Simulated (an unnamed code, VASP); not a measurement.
## CuSi16Ni16 in VASP and in the unnamed code

```xyz
33
Lattice="-5.1384 3.3971 5.5985 5.1384 -3.3971 5.5985 5.1384 3.3971 -5.5985" Properties=species:S:1:pos:R:3 pbc="T T T"
Si    4.2030    2.5548   -2.3485
Si    3.9248   -0.8424    3.4806
Si   -0.9095    2.5548    3.3279
Si    4.3040    2.5548    3.1896
Si    0.8471    0.8343    2.3132
Si    6.1761    1.0792    2.0587
Si    0.8472    4.2750    2.3132
Si    1.0380    0.6332    7.6569
Si    1.7976    2.5547   -0.3199
Si    1.6844   -0.8422    5.0913
Si   -3.4633    2.5547    5.1030
Si    1.6162    2.5547    5.0472
Si    3.4236    0.7947    0.4963
Si    8.6374    0.8657    0.4199
Si    3.4236    4.3147    0.4965
Si    3.4993    0.8469    6.0186
Ni    2.6284    4.2725   -1.7283
Ni    2.5880    0.9210    3.7909
Ni   -2.5102    4.2339    3.8704
Ni    2.5879    4.1883    3.7910
Ni    2.4756   -0.8423    1.7810
Ni    7.7332   -0.8422    1.5538
Ni    2.4717    2.5546    1.8107
Ni    2.6887   -0.8424    7.2594
Ni    5.1833    0.8724   -1.0517
Ni    5.1743   -2.6039    4.5545
Ni    0.0448    0.8400    4.5468
Ni    5.1744    0.9191    4.5540
Ni   -0.0084    2.5547    1.0377
Ni    4.9274    2.5547    0.9099
Ni   -0.0437    5.9517    1.0135
Ni   -0.0620    2.5546    6.5666
Cu    6.1244   -0.8427    3.1966
```

Alike in both runs: task single point; functional PBE; k mesh 2 × 2 × 2; occupations methfessel-paxton of order 1, width 0.1 eV; no spin polarisation.

|  | VASP | unnamed code |
| --- | --- | --- |
| version | VASP 6.6.1 | unnamed code |
| potentials or method | VASP PAW PBE potentials, release 64 (Si, Ni, Cu) | plane-wave PAW DFT |
| plane-wave cutoff (eV) | 520 | 420 |
| valence electrons in the cell | 235 | 371 |

The unnamed code gave:

```
rms of the force components (eV/Å) : 0.216
```

Q: Estimate VASP's values.

A: rms of the force components (eV/Å): 0.213.

Atom by atom the forces differ by 0.009 eV/Å (rms over components). VASP's potentials hold 235 valence electrons a cell and the unnamed code's 371, so a difference there can come from the potentials and not from the codes.

The k mesh is coarse, so the values compare programs but aren't converged.

How long it took:

- unnamed code: 29 s of wall time on 1 NVIDIA H100 GPU, with 2 threads of an AMD EPYC 7R13 (Zen 3).

Each run was timed once on a host shared with other jobs, which can slow it. A run may also have computed things that aren't shown. The unnamed code was a development build.
